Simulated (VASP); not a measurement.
Input of a VASP 6.6.1 run:

Contents of INCAR:

```
PREC = Accurate
ENCUT = 400
EDIFF = 1E-6
ISMEAR = 0
SIGMA = 0.05
LREAL = F
LASPH = T
NELM = 120
ALGO = Normal
ISIF = 2
LWAVE = F
LCHARG = T
LDIPOL = T
IDIPOL = 3
DIPOL = 0.5 0.5 0.500
GGA = PE
IVDW = 12
LELF = T
LVHAR = T
LVACPOTAV = T
NBANDS = 19
GGA_COMPAT = F
NELMDL = -8
```

File KPOINTS:

```
Automatic mesh
0
Gamma
  12 12 1
```

The input POSCAR:

```
TiTe2
1.0
    3.7544240630      0.0000000000      0.0000000000
   -1.8772120310      3.2514266150      0.0000000000
    0.0000000000      0.0000000000     26.9678955750
Te Ti
2 1
Direct
    0.3333333333      0.6666666667      0.4354056423
    0.6666666667      0.3333333333      0.5645943577
    0.0000000000      0.0000000000      0.5000000000
```

Potentials or basis: VASP PAW PBE potentials, release 64 (Te, Ti_sv).

Run with:

```sh
$ cat potpaw_PBE.64/Te/POTCAR potpaw_PBE.64/Ti_sv/POTCAR > POTCAR
$ mpirun -np 1 vasp_std > vasp.out
```

**Question.** Estimate the dispersion energy per atom.

**Answer.** -0.347 eV.

**Question.** What does it give for the largest force?

**Answer.** 0.103 eV/Å.

**Question.** What does it give for the band gap on the k mesh?

**Answer.** Zero (bands 12 and 13 overlap by 0.55 eV).

Forces in eV/Å, atoms in the order of the input:
```
Te   0.000  0.000  0.103
Te   0.000  0.000 -0.103
Ti   0.000  0.000  0.000
```

Caveat: spin-orbit coupling is left out, which moves the levels of the heavy elements.

Cost: the PBE+D3(BJ) single point behind this (3 atoms in its input) took 2.5 min on one MPI rank of Intel Xeon 8481C. The host was shared with other jobs, which can slow a run.
